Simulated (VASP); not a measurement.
# CO2 (P4_2/mnm) in VASP: relaxation of cell and atoms with r2SCAN

Aim: the relaxation of cell and atoms of CO2 with r2SCAN.

Everything below comes from runs of VASP 6.6.1. Logs are shortened: lines on timing, memory, paths and dates and some standing lists are left out, and cuts for length are marked.

## Step 1: The cell of the first run

It takes space group P4_2/mnm (No. 136, tetragonal). Conventional cell: a = 4.276 Å, b = 4.276 Å, c = 4.727 Å, α = 90.00°, β = 90.00°, γ = 90.00°. Within 1.6 Å of C (site symmetry mmm) lie 2 O at 1.16 Å. O (site symmetry m2m) has 1 C at 1.16 Å within 1.6 Å.

## Step 2: Relaxation of cell and atoms, r2SCAN

The input, POSCAR:

```
CO2
1.0
    4.2757862373      0.0000000000      0.0000000000
    0.0000000000      4.2757862373      0.0000000000
    0.0000000000      0.0000000000      4.7271620713
C O
2 4
Direct
    0.5000000000      0.5000000000      0.5000000000
    0.0000000000      0.0000000000      0.0000000000
    0.3080897199      0.6919102801      0.5000000000
    0.6919102801      0.3080897199      0.5000000000
    0.1919102801      0.1919102801      0.0000000000
    0.8080897199      0.8080897199      0.0000000000
```

The input, INCAR.step1:

```
SYSTEM = CO2
PREC = Accurate
ENCUT = 600
ISMEAR = 0
SIGMA = 0.02
LREAL = .FALSE.
LASPH = .TRUE.
NELM = 80
GGA = PE
ALGO = Normal
EDIFF = 1E-4
LWAVE = .TRUE.
LCHARG = .FALSE.
```

The input, INCAR.step2:

```
SYSTEM = CO2
PREC = Accurate
ENCUT = 600
EDIFF = 1E-6
ISMEAR = 0
SIGMA = 0.02
LREAL = .FALSE.
LASPH = .TRUE.
NELM = 80
ALGO = Normal
ISIF = 3
LWAVE = .FALSE.
LCHARG = .FALSE.
METAGGA = R2SCAN
LMIXTAU = .TRUE.
IBRION = 2
NSW = 100
EDIFFG = -0.01
ISTART = 1
```

The input, KPOINTS:

```
regular mesh
0
G
  6 6 6
  0 0 0
```

Potentials or basis: VASP PAW PBE potentials, release 64 (C, O).

The run is started by

```console
cat potpaw_PBE.64/C/POTCAR potpaw_PBE.64/O/POTCAR > POTCAR
cp INCAR.step1 INCAR
mpirun -np 1 vasp_std > vasp.out
cp INCAR.step2 INCAR
mpirun -np 1 vasp_std > vasp.out
```

OUTCAR:

```text
SYSTEM = CO2
   PREC = Accurate
   ENCUT = 600
   EDIFF = 1E-6
   ISMEAR = 0
   LREAL = .FALSE.
   LASPH = .TRUE.
   NELM = 80
   ISIF = 3
   METAGGA = R2SCAN
   IBRION = 2
   NSW = 100
   EDIFFG = -0.01
   ISTART = 1

 ion  position               nearest neighbor table
   1  0.500  0.500  0.500-   3 1.16   4 1.16
   2  0.000  0.000  0.000-   5 1.16   6 1.16
   3  0.308  0.692  0.500-   1 1.16
   4  0.692  0.308  0.500-   1 1.16
   5  0.192  0.192  0.000-   2 1.16
   6  0.808  0.808  0.000-   2 1.16

  LATTYP: Found a simple tetragonal cell.
 ALAT       =     4.2757862373
 C/A-ratio  =     1.1055655753

  Lattice vectors:

 A1 = (   4.2757862373,   0.0000000000,   0.0000000000)
 A2 = (   0.0000000000,   4.2757862373,   0.0000000000)
 A3 = (   0.0000000000,   0.0000000000,   4.7271620713)

Analysis of symmetry for initial positions (statically):
=====================================================================
 Subroutine PRICEL returns:
 Original cell was already a primitive cell.

 Routine SETGRP: Setting up the symmetry group for a
 simple tetragonal supercell.

 Subroutine GETGRP returns: Found 16 space group operations
 (whereof  8 operations were pure point group operations)
 out of a pool of 16 trial point group operations.

The static configuration has the point symmetry D_2h.
 The point group associated with its full space group is D_4h.

Analysis of symmetry for dynamics (positions and initial velocities):
=====================================================================
 Subroutine PRICEL returns:
 Original cell was already a primitive cell.

 Routine SETGRP: Setting up the symmetry group for a
 simple tetragonal supercell.

 Subroutine GETGRP returns: Found 16 space group operations
 (whereof  8 operations were pure point group operations)
 out of a pool of 16 trial point group operations.

The dynamic configuration has the point symmetry D_2h.
 The point group associated with its full space group is D_4h.

 Subroutine INISYM returns: Found 16 space group operations
 (whereof  8 operations are pure point group operations),
 and found     1 'primitive' translations

----------------------------------------------------------------------------------------

[... 120 lines left out ...]
     AMIX_MAG =   1.60;   BMIX_MAG =  1.00
  volume/ion in A,a.u.               =      14.40        97.20
  Fermi-wavevector in a.u.,A,eV,Ry     =   1.175567  2.221499 18.802673  1.381957
  Thomas-Fermi vector in A             =   2.311945
   LORBIT       =      0    0 simple, 1 ext, 2 COOP (PROOUT), +10 PAW based schemes
   METAGGA = R2SCAN    functional components
   LHFCALC =     F    Hartree Fock is set to
   AEXX    =    0.0000 exact exchange contribution
   IVDW    =     0    specifies the selected vdW correction
   LEPSILON=     F    determine dielectric tensor
   LRPA    =     F    only Hartree local field effects (RPA)
 conjugate gradient relaxation of ions
 non-spin polarized calculation
 Gauss-broadening in eV      SIGMA  =   0.02
  energy-cutoff  :      600.00
  volume of cell :       86.42
 maximum number of plane-waves:      2907
 NGX is ok and might be reduce to    36

--------------------------------------- Ionic step        1  -------------------------------------------

 number of electron      32.0000012 magnetization

 Free energy of the ion-electron system (eV)
  ---------------------------------------------------
  ext. energy  EPLUGINS =         0.00000000
  ---------------------------------------------------
  free energy    TOTEN  =       -51.49549777 eV

  energy without entropy =      -51.49549777  energy(sigma->0) =      -51.49549777

------------------------ aborting loop because EDIFF is reached ----------------------------------------

  FORCE on cell =-STRESS in cart. coord.  units (eV):
  Direction    XX          YY          ZZ          XY          YZ          ZX
  --------------------------------------------------------------------------------------
  -------------------------------------------------------------------------------------
  Total        1.5317070      1.5317070     -0.2461441      0.0000000      0.0000000      0.0000000
  in kB       28.3957815     28.3957815     -4.5631794      0.0000000      0.0000000      0.0000000
  external PRESSURE =      17.4094612 kB  Pullay stress =       0.0000000 kB
[... 101 lines left out ...]
  FREE ENERGIE OF THE ION-ELECTRON SYSTEM (eV)
  ---------------------------------------------------
  free  energy   TOTEN  =       -51.5047176931 eV

  energy  without entropy=      -51.5047176931  energy(sigma->0) =      -51.50471769

[... ionic steps 4 to 9 ...]

--------------------------------------- Ionic step       10  -------------------------------------------

 number of electron      32.0000019 magnetization

------------------------ aborting loop because EDIFF is reached ----------------------------------------
[... 75 lines left out ...]
--------------------------------------- Ionic step       12  -------------------------------------------

 number of electron      32.0000019 magnetization

 Free energy of the ion-electron system (eV)
  ---------------------------------------------------
  ext. energy  EPLUGINS =         0.00000000
  ---------------------------------------------------
  free energy    TOTEN  =       -51.50906349 eV

  energy without entropy =      -51.50906349  energy(sigma->0) =      -51.50906349

 E-fermi :  -3.4306     XC(G=0):  -8.6188

 val. band max:       -3.5653609555   @ k =   0.5000   0.5000   0.5000
 cond. band min:       3.6202459023   @ k =   0.0000   0.0000   0.0000
 fundamental gap:      7.1856068578
 Fermi energy:        -3.4305812002

 k-point     1 :       0.0000    0.0000    0.0000
  band No.  band energies     occupation
      1     -25.5849      2.00000
      2     -25.2750      2.00000
      3     -24.2771      2.00000
      4     -24.2771      2.00000
      5      -9.5062      2.00000
      6      -9.1057      2.00000
[... 541 lines left out ...]
     19       5.5502      0.00000
     20       5.5502      0.00000

 [... further k-points ...]

------------------------ aborting loop because EDIFF is reached ----------------------------------------

  FORCE on cell =-STRESS in cart. coord.  units (eV):
  Direction    XX          YY          ZZ          XY          YZ          ZX
  --------------------------------------------------------------------------------------
  -------------------------------------------------------------------------------------
  Total       -0.0054379     -0.0054379     -0.0112886      0.0000000      0.0000000      0.0000000
  in kB       -0.1047010     -0.1047010     -0.2173514      0.0000000      0.0000000      0.0000000
  external PRESSURE =      -0.1422512 kB  Pullay stress =       0.0000000 kB
[... 21 lines left out ...]
  FREE ENERGIE OF THE ION-ELECTRON SYSTEM (eV)
  ---------------------------------------------------
  free  energy   TOTEN  =       -51.5090634930 eV

  energy  without entropy=      -51.5090634930  energy(sigma->0) =      -51.50906349

 reached required accuracy - stopping structural energy minimisation
```

Wall time 14 min (1 thread of Intel Xeon 6975P-C (Granite Rapids), shared host); peak memory 0.27 GiB.

Results:

* Free energy: -51.5091 eV
* Relaxed volume: 13.87 Å³/atom
* Relaxed cell: a = 4.238 Å, b = 4.238 Å, c = 4.633 Å, α = 90.00°, β = 90.00°, γ = 90.00°
* Space group after relaxing (to 0.1 Å): P4_2/mnm (No. 136)
* Energy gained by relaxing: 2.3 meV/atom
* Ionic steps: 12
* Pressure after relaxing: 0.0 GPa
* Band gap on the k mesh: 7.19 eV (least direct gap 7.66 eV)

Step by step:
```csv
step,energy change (eV),largest force (eV/Å),pressure (GPa),volume (Å³)
1,0.0000,0.7368,1.74,86.42
2,0.3655,4.0473,-12.08,88.39
3,-0.0092,0.0191,-0.40,86.68
4,-0.0092,0.0172,-0.30,86.66
5,-0.0092,0.0288,-0.26,86.66
6,-0.0098,0.0286,-0.25,86.40
7,-0.0113,0.0269,-0.18,85.62
8,-0.0132,0.0252,-0.03,84.08
9,-0.0118,0.0290,0.37,81.06
10,-0.0135,0.0325,0.08,83.21
11,-0.0055,0.6513,-1.92,83.22
12,-0.0136,0.0009,-0.01,83.21
```

Final structure:
```
C O
1.0
     4.23825    0.00000    0.00000
     0.00000    4.23825    0.00000
     0.00000    0.00000    4.63250
C O
2 4
Direct
  0.50000 0.50000 0.50000
  0.00000 0.00000 0.00000
  0.30533 0.69467 0.50000
  0.69467 0.30533 0.50000
  0.19467 0.19467 0.00000
  0.80533 0.80533 0.00000
```

Caveat: the PAW data sets were made with another functional, which shifts forces and pressure a little.
